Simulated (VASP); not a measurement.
# Ta2N (P1) in VASP: single point with PBE

Aim: the single point of Ta2N with PBE.

All numbers are computed with VASP 6.6.1; they aren't measurements. Logs are shortened: lines on timing, memory, paths and dates and some standing lists are left out, and cuts for length are marked.

## Step 1: The cell of the first run

The typed cell holds 6 atoms: a = 3.101 Å, b = 3.101 Å, c = 9.859 Å, α = 82.47°, β = 83.98°, γ = 60.00°.

## Step 2: Single point, PBE (the part above a cut slid along it)

INCAR

```
ALGO     = Fast           # electronic algorithm
EDIFF    = 1E-6           # SCF threshold, eV
ENCUT    = 520            # plane-wave cutoff, eV
GGA      = PE             # functional
ISIF     = 2              # what is computed and relaxed
ISMEAR   = 0              # smearing method
KPAR     = 4            
LASPH    = True           # aspherical terms in the spheres
LCHARG   = False          # write CHGCAR
LREAL    = False          # projectors in reciprocal space
LWAVE    = False          # write WAVECAR
NBANDS   = 36             # bands
NELM     = 60             # most SCF steps
PREC     = Accurate       # precision mode
SIGMA    = 0.15           # smearing width, eV
```

KPOINTS

```
k-points
0
Gamma
  17 17 5
```

POSCAR

```
Ta2N
1.0
   -3.1011400595      0.0000000000      0.0000000000
   -1.5505700297     -2.6856660722      0.0000000000
   -1.0337133532     -0.8952220241      9.7637800776
Ta N
4 2
Direct
    0.6152162473      0.5637658279      0.3087025163
    0.5318829140      0.3970991612      0.8087025163
    0.3227004194      0.3120675054      0.0637974837
    0.2393670860      0.1454008388      0.5637974837
   -0.1560416667     -0.3120833333      0.9362500000
   -0.0727083333     -0.1454166667      0.4362500000
```

Potentials or basis: VASP PAW PBE potentials, release 64 (Ta_pv, N).

Run with:

```sh
$ cat potpaw_PBE.64/Ta_pv/POTCAR potpaw_PBE.64/N/POTCAR > POTCAR
$ mpirun -np 4 vasp_std > vasp.out
```

OUTCAR:

```text
EDIFF = 1E-6
   ENCUT = 520
   GGA = PE
   ISIF = 2
   ISMEAR = 0
   LASPH = True
   LREAL = False
   NELM = 60
   PREC = Accurate

 ion  position               nearest neighbor table
   1  0.615  0.564  0.309-   6 2.18   6 2.18   6 2.18   3 2.99   3 2.99   3 2.99   4 3.07   4 3.07
                             4 3.07
   2  0.532  0.397  0.809-   5 2.18   5 2.18   5 2.18   3 2.54   4 2.99   4 2.99   4 2.99   3 3.59

   3  0.323  0.312  0.064-   5 1.85   5 2.24   2 2.54   5 2.57   1 2.99   1 2.99   1 2.99   2 3.59

   4  0.239  0.145  0.564-   6 2.18   6 2.18   6 2.18   2 2.99   2 2.99   2 2.99   1 3.07   1 3.07
                             1 3.07
   5  0.844  0.688  0.936-   3 1.85   2 2.18   2 2.18   2 2.18   3 2.24   3 2.57
   6  0.927  0.855  0.436-   4 2.18   4 2.18   1 2.18   1 2.18   1 2.18   4 2.18

  LATTYP: Found a triclinic cell.
 ALAT       =     3.1011400595
 B/A-ratio  =     1.0000000000
 C/A-ratio  =     3.3076436269
 COS(alpha) =     0.0251941692
 COS(beta)  =     0.2771358617
 COS(gamma) =     0.5000000000

  Lattice vectors:

 A1 = (   1.5505700298,  -2.6856660722,   0.0000000000)
 A2 = (  -1.5505700297,  -2.6856660722,   0.0000000000)
 A3 = (   2.5842833830,  -1.7904440481,  -9.7637800776)

Analysis of symmetry for initial positions (statically):
=====================================================================
 Subroutine PRICEL returns:
 Original cell was already a primitive cell.

 Routine SETGRP: Setting up the symmetry group for a
 triclinic supercell.

 Subroutine GETGRP returns: Found  1 space group operations
 (whereof  1 operations were pure point group operations)
 out of a pool of  2 trial point group operations.

The static configuration has the point symmetry C_1 .

Analysis of symmetry for dynamics (positions and initial velocities):
=====================================================================
 Subroutine PRICEL returns:
 Original cell was already a primitive cell.

 Routine SETGRP: Setting up the symmetry group for a
 triclinic supercell.

 Subroutine GETGRP returns: Found  1 space group operations
 (whereof  1 operations were pure point group operations)
 out of a pool of  2 trial point group operations.

The dynamic configuration has the point symmetry C_1 .

 Subroutine INISYM returns: Found  1 space group operations
 (whereof  1 operations are pure point group operations),
 and found     1 'primitive' translations

----------------------------------------------------------------------------------------

                                     Primitive cell

  volume of cell :      81.3189

  direct lattice vectors                    reciprocal lattice vectors
    -3.101140060  0.000000000  0.000000000    -0.322462056  0.186173555 -0.017069892
    -1.550570030 -2.685666072  0.000000000     0.000000000 -0.372347110 -0.034139783
    -1.033713353 -0.895222024  9.763780078     0.000000000  0.000000000  0.102419349

  length of vectors
     3.101140060  3.101140059  9.859076385     0.372738181  0.373908939  0.102419349

  position of ions in fractional coordinates (direct lattice)
     0.615216247  0.563765828  0.308702516
     0.531882914  0.397099161  0.808702516
     0.322700419  0.312067505  0.063797484
     0.239367086  0.145400839  0.563797484
     0.843958333  0.687916667  0.936250000
     0.927291667  0.854583333  0.436250000

  ion indices of the primitive-cell ions
   primitive index   ion index
                 1           1
                 2           2
                 3           3
                 4           4
                 5           5
                 6           6

----------------------------------------------------------------------------------------

 KPOINTS: k-points

Automatic generation of k-mesh.
 Grid dimensions read from file:
 generate k-points for:   17   17    5

 Generating k-lattice:

  Cartesian coordinates                     Fractional coordinates (reciprocal lattice)
    -0.018968356  0.010951386 -0.001004111     0.058823529  0.000000000  0.000000000
     0.000000000 -0.021902771 -0.002008223     0.000000000  0.058823529  0.000000000
     0.000000000  0.000000000  0.020483870     0.000000000  0.000000000  0.200000000

  Length of vectors
     0.021925775  0.021994643  0.020483870

  Shift w.r.t. Gamma in fractional coordinates (k-lattice)
     0.000000000  0.000000000  0.000000000

 Subroutine IBZKPT returns following result:
 ===========================================

 Found    723 irreducible k-points:

 Following reciprocal coordinates:
            Coordinates               Weight
  0.000000  0.000000  0.000000      1.000000
  0.058824  0.000000 -0.000000      2.000000
  0.117647  0.000000 -0.000000      2.000000
  0.176471  0.000000  0.000000      2.000000
  0.235294  0.000000 -0.000000      2.000000
  0.294118  0.000000  0.000000      2.000000
[... 16 lines left out ...]
 -0.235294  0.058824  0.000000      2.000000
 -0.176471  0.058824 -0.000000      2.000000
 [... further k-points ...]
   k-points           NKPTS =    723   k-points in BZ     NKDIM =    723   number of bands    NBANDS=     36
   number of dos      NEDOS =    301   number of ions     NIONS =      6
   total plane-waves  NPLWV =  46080
   dimension x,y,z NGX =    24 NGY =   24 NGZ =   80
   dimension x,y,z NGXF=    48 NGYF=   48 NGZF=  160
   ions per type =               4   2
   NGX,Y,Z   is equivalent  to a cutoff of  12.87, 12.87, 13.49 a.u.
   NGXF,Y,Z  is equivalent  to a cutoff of  25.73, 25.73, 26.98 a.u.
 SYSTEM =  unknown system
   PREC   = accura    normal or accurate (medium, high low for compatibility)
   ISTART =      0    job   : 0-new  1-cont  2-samecut
   ICHARG =      2    charge: 1-file 2-atom 10-const
   ISPIN  =      1    spin polarized calculation?
   LNONCOLLINEAR =      F non collinear calculations
   LSORBIT =      F    spin-orbit coupling
   LASPH  =      T    aspherical Exc in radial PAW
   ENCUT  =  520.0 eV  38.22 Ry    6.18 a.u.   5.77  5.77 18.33*2*pi/ulx,y,z
   NELM   =     60;   NELMIN=  2; NELMDL= -5     # of ELM steps
   EDIFF  = 0.1E-05   stopping-criterion for ELM
   LREAL  =      F    real-space projection
   EDIFFG = 0.1E-04   stopping-criterion for IOM
   NSW    =      0    number of steps for IOM
   IBRION =     -1    ionic relax: 0-MD 1-quasi-New 2-CG
   NFREE  =      0    steps in history (QN), initial steepest desc. (CG)
   ISIF   =      2    stress and relaxation
   ISYM   =      2    0-nonsym 1-usesym 2-fastsym
   POTIM  = 0.5000    time-step for ionic-motion
   TEBEG  =    0.0;   TEEND  =   0.0 temperature during run
   PSTRESS=    0.0 pullay stress
   NELECT =      54.0000    total number of electrons
   NUPDOWN=      -1.0000    fix difference up-down
   EMIN   =  10.00;   EMAX   =-10.00  energy-range for DOS
   EFERMI =   0.00;   METHOD = LEGACY
   ISMEAR =     0;   SIGMA  =   0.15  broadening in eV -4-tet -1-fermi 0-gaus
   EFERMI_NEDOS =   21; number of points for ismear=-14 and -15
   IALGO  =     68    algorithm
   IMIX   =      4    mixing-type and parameters
     AMIX     =   0.40;   BMIX     =  1.00
     AMIX_MAG =   1.60;   BMIX_MAG =  1.00
  volume/ion in A,a.u.               =      13.55        91.46
  Fermi-wavevector in a.u.,A,eV,Ry     =   1.428266  2.699031 27.755102  2.039942
  Thomas-Fermi vector in A             =   2.548346
   LORBIT       =      0    0 simple, 1 ext, 2 COOP (PROOUT), +10 PAW based schemes
   GGA     = PE    functional components
   LHFCALC =     F    Hartree Fock is set to
   AEXX    =    0.0000 exact exchange contribution
   IVDW    =     0    specifies the selected vdW correction
   LEPSILON=     F    determine dielectric tensor
   LRPA    =     F    only Hartree local field effects (RPA)
 non-spin polarized calculation
 RMM-DIIS sequential band-by-band and
 Gauss-broadening in eV      SIGMA  =   0.15
  energy-cutoff  :      520.00
  volume of cell :       81.32
 maximum number of plane-waves:      2210
   NGX = 11   NGY = 11   NGZ = 37

 number of electron      53.9999998 magnetization

 Free energy of the ion-electron system (eV)
  ---------------------------------------------------
  ext. energy  EPLUGINS =         0.00000000
  ---------------------------------------------------
  free energy    TOTEN  =       -66.75866363 eV

  energy without entropy =      -66.72859946  energy(sigma->0) =      -66.74363155

 E-fermi :   7.2808     XC(G=0): -12.8395

 val. band max:        7.2806541325   @ k =   0.2353  -0.4706   0.2000
 cond. band min:       7.2822686297   @ k =   0.4706   0.0000  -0.0000
 fundamental gap:      0.0016144972
 Fermi energy:         7.2807769724

 k-point     1 :       0.0000    0.0000    0.0000
  band No.  band energies     occupation
      1     -28.3683      2.00000
      2     -27.9457      2.00000
      3     -27.6857      2.00000
      4     -27.6109      2.00000
      5     -27.5930      2.00000
      6     -27.5104      2.00000
[... 28 lines left out ...]
     35       9.4068      0.00000
     36       9.5492      0.00000

 k-point     2 :       0.0588    0.0000   -0.0000
  band No.  band energies     occupation
      1     -28.3587      2.00000
      2     -27.9502      2.00000
      3     -27.6924      2.00000
      4     -27.6181      2.00000
      5     -27.6051      2.00000
      6     -27.5264      2.00000
[... 28 lines left out ...]
     35       9.5329      0.00000
     36       9.6137      0.00000

 k-point     3 :       0.1176    0.0000   -0.0000
  band No.  band energies     occupation
      1     -28.3311      2.00000
      2     -27.9650      2.00000
      3     -27.7260      2.00000
      4     -27.6384      2.00000
      5     -27.6280      2.00000
      6     -27.5709      2.00000
[... 28 lines left out ...]
     35       9.8102      0.00000
     36      10.2722      0.00000
[... 742 lines left out ...]
 k-point    23 :      -0.2353    0.0588    0.0000
  band No.  band energies     occupation
      1     -28.2032      2.00000
      2     -28.0751      2.00000
      3     -27.9453      2.00000
      4     -27.7796      2.00000
      5     -27.7120      2.00000
      6     -27.6879      2.00000
[... 28 lines left out ...]
     35      10.5976      0.00000
     36      10.9617      0.00000

 k-point    24 :      -0.1765    0.0588   -0.0000
  band No.  band energies     occupation
      1     -28.2576      2.00000
      2     -28.0188      2.00000
      3     -27.8489      2.00000
      4     -27.7082      2.00000
      5     -27.6693      2.00000
      6     -27.6499      2.00000
[... 28 lines left out ...]
     35      10.3140      0.00000
     36      10.8075      0.00000

 [... further k-points ...]

------------------------ aborting loop because EDIFF is reached ----------------------------------------

  FORCE on cell =-STRESS in cart. coord.  units (eV):
  Direction    XX          YY          ZZ          XY          YZ          ZX
  --------------------------------------------------------------------------------------
  -------------------------------------------------------------------------------------
  Total        2.2780778      1.1558901     15.2036244     -2.3867188      3.4356898     -2.5279086
  in kB       44.8836064     22.7738123    299.5479367    -47.0240955     67.6913456    -49.8058737
  external PRESSURE =     122.4017852 kB  Pullay stress =       0.0000000 kB

 VOLUME and BASIS-vectors are now :
 -----------------------------------------------------------------------------
  energy-cutoff  :      520.00
  volume of cell :       81.32
      direct lattice vectors                 reciprocal lattice vectors
    -3.101140060  0.000000000  0.000000000    -0.322462056  0.186173555 -0.017069892
    -1.550570030 -2.685666072  0.000000000     0.000000000 -0.372347110 -0.034139783
    -1.033713353 -0.895222024  9.763780078     0.000000000  0.000000000  0.102419349

 POSITION                                       TOTAL-FORCE (eV/Angst)
 -----------------------------------------------------------------------------------
     -3.10114     -1.79044      3.01410        -0.060778      0.177566      0.418142
     -3.10114     -1.79044      7.89599        -0.655952      0.162951     -3.889836
     -1.55057     -0.89522      0.62290        -2.397973      2.391267      6.481885
     -1.55057     -0.89522      5.50479         0.052833      0.026305     -0.100766
     -4.65171     -2.68567      9.14134         3.056895     -2.736447     -2.956795
     -4.65171     -2.68567      4.25945         0.004975     -0.021643      0.047370
 -----------------------------------------------------------------------------------
    total drift:                               -0.000154      0.000054     -0.000198

  FREE ENERGIE OF THE ION-ELECTRON SYSTEM (eV)
  ---------------------------------------------------
  free  energy   TOTEN  =       -66.7586636266 eV

  energy  without entropy=      -66.7285994644  energy(sigma->0) =      -66.74363155
```

Run time: 16 min. Hardware: 4 MPI ranks of Oxide Virtual Turin-like, shared host; peak memory 1.4 GiB.

What came out:

```
Free energy            : -66.7587 eV
Pressure               : 12.2 GPa
Largest force          : 7.313 eV/Å
Band gap on the k mesh : zero (bands 27 and 28 overlap by 1.17 eV)
```

Forces in eV/Å, atoms in the order of the input:
```
Ta  -0.061  0.178  0.418
Ta  -0.656  0.163 -3.890
Ta  -2.398  2.391  6.482
Ta   0.053  0.026 -0.101
N    3.057 -2.736 -2.957
N    0.005 -0.022  0.047
```

Caveat: the cell differs from its parent crystal (the part above a cut slid along it); the stress differs along the axes, from 2 to 30 GPa; spin-orbit coupling is left out, which moves the levels of the heavy elements; forces of over 1 eV/Å act on the atoms, so gaps and moduli don't describe the material at rest.
